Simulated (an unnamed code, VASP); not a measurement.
## WSe2: VASP beside the unnamed code

```xyz
6
Lattice="-3.2712 0.0000 0.0000 -1.6356 -2.8329 0.0000 -2.4534 -1.4164 13.2207" Properties=species:S:1:pos:R:3 pbc="T T T"
W    -1.6356   -0.9443    7.4472
W    -3.2712   -1.8886    0.8369
Se   -1.6356   -0.9443   12.3836
Se   -3.2712   -1.8886    5.7733
Se   -1.6356   -0.9443    2.5108
Se   -3.2712   -1.8886    9.1211
```

Alike in both runs: task single point; functional PBEsol; k mesh 9 × 9 × 2; occupations gaussian, width 0.05 eV; no spin polarisation; Hubbard terms W d U = 3.0 eV.

|  | VASP | unnamed code |
| --- | --- | --- |
| version | VASP 6.6.1 | unnamed code |
| potentials or method | VASP PAW PBE potentials, release 64 (W_sv, Se) | scalar-relativistic, plane waves, PAW |
| plane-wave cutoff (eV) | 520 | 420 |
| valence electrons in the cell | 52 | 92 |

VASP gave:

| Quantity | Value |
| --- | --- |
| gap on the k mesh at the Fermi level (eV) | none |
| pressure (GPa) | 18.6 |
| traceless stress, the component that is largest in VASP (GPa) | 20.23 |
| rms of the force components (eV/Å) | 6.229 |

Estimate the unnamed code's values.

gap on the k mesh at the Fermi level (eV): none; pressure (GPa): 16.3; traceless stress, the component that is largest in VASP (GPa): 18.96; rms of the force components (eV/Å): 6.042.

VASP's potentials were made for PBE, not for PBEsol. The programs project onto different local orbitals, so the same U acts differently, and such runs can settle in different states. Atom by atom the forces differ by 0.233 eV/Å (rms over components). A gap of «none» marks a metal or a gap that the smearing closes. VASP's potentials hold 52 valence electrons a cell and the unnamed code's 92, so a difference there can come from the potentials and not from the codes. The unnamed code's warnings: filled band counts differ across k points.

Neither program's run includes spin-orbit coupling.

Cost of the runs:

- unnamed code: 37 s of wall time on 2 threads of an AMD EPYC 7R43 (Zen 3), started by `dft run input.yaml --threads 2 --pin off --max-ram 5120MiB --backend cpu --events-out ev --progress --plain --runs-dir out`.

Each time is that of a single run on a shared host, so it is rough. A time includes anything else that the run computed. The unnamed code was a development build.
